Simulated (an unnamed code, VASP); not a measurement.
# CaSe: VASP beside the unnamed code

The input INCAR:

```
SYSTEM = CaSe
  ALGO = Normal
  EDIFF = 1E-7
  EDIFFG = -0.01
  ENCUT = 600
  GGA = PE
  IBRION = 2
  ISIF = 3
  ISMEAR = 0
  LASPH = .True.
  LCHARG = .False.
  LREAL = .False.
  LWAVE = .False.
  NELM = 100
  NSW = 100
  PREC = Accurate
  SIGMA = 0.02
```

Contents of KPOINTS:

```
k-points
0
Gamma
  6 6 6
  0 0 0
```

File POSCAR:

```
CaSe
1.0
    5.7377512689      0.0000000000      0.0000000000
    0.0000000000      5.7377512689      0.0000000000
    0.0000000000      0.0000000000      5.2607500010
Ca Se
1 1
Direct
    0.5000000000      0.5000000000      0.5000000000
    0.5000000000      0.5000000000      0.0000000000
```

Input for the unnamed code:

```yaml
crystal:
  lattice:
    - [5.7377512689, 0.0, 0.0]
    - [0.0, 5.7377512689, 0.0]
    - [0.0, 0.0, 5.260750001]
  atoms:
    - { symbol: Ca, position: [0.5, 0.5, 0.5] }
    - { symbol: Se, position: [0.5, 0.5, 0.0] }
basis:
  ecutwfc: 420
kpoints:
  mp_grid: { grid: [6, 6, 6] }
hamiltonian:
  xc: pbe
scf:
  occupations: { method: gaussian, width: 0.02 }
output:
  forces: true
  stress: true
  eigenvalues: true
relax:
  adjacent_minimum: "off"
  f_tol: 0.01
  max_steps: 80
  cell: { stress_tol: 0.05 }
```

Alike in both runs: task relaxation of cell and atoms; functional PBE; k mesh 6 × 6 × 6; occupations gaussian, width 0.02 eV; no spin polarisation.

```csv
,VASP,unnamed code
version,VASP 6.6.1,unnamed code
potentials or method,"VASP PAW PBE potentials, release 64 (Ca_sv, Se)","scalar-relativistic, plane waves, PAW"
plane-wave cutoff (eV),600,420
valence electrons in the cell,16,26
```

|  | VASP | unnamed code | unnamed code less VASP |
| --- | --- | --- | --- |
| gap on the k mesh at the Fermi level, each at its own relaxed structure (eV) | 2.16 | 2.10 | -0.058 |
| relaxed volume (Å³/atom) | 158.53 | 145.15 | -13.379 |
| relaxed length of the cell vector where the two differ most in proportion (Å) | 7.746 | 7.417 | -0.3288 |

One of these differences is far larger than is usual between the two programs; its cause wasn't traced. VASP's potentials hold 16 valence electrons a cell and the unnamed code's 26, so a difference there can come from the potentials and not from the codes.

Noted on VASP's run: the volume moved by over 15 %.

How long it took:

- unnamed code: 125 s of wall time on 1 thread of an Arm Neoverse V1, started by `dft run input.yaml --threads 1 --pin off --max-ram 2048MiB --backend cpu --events-out ev --progress --plain --runs-dir out`.

Each run was timed once on a host shared with other jobs, which can slow it. The unnamed code's time covers its whole relaxation, of 13 steps. The unnamed code was a development build. These times show the scale of the cost.
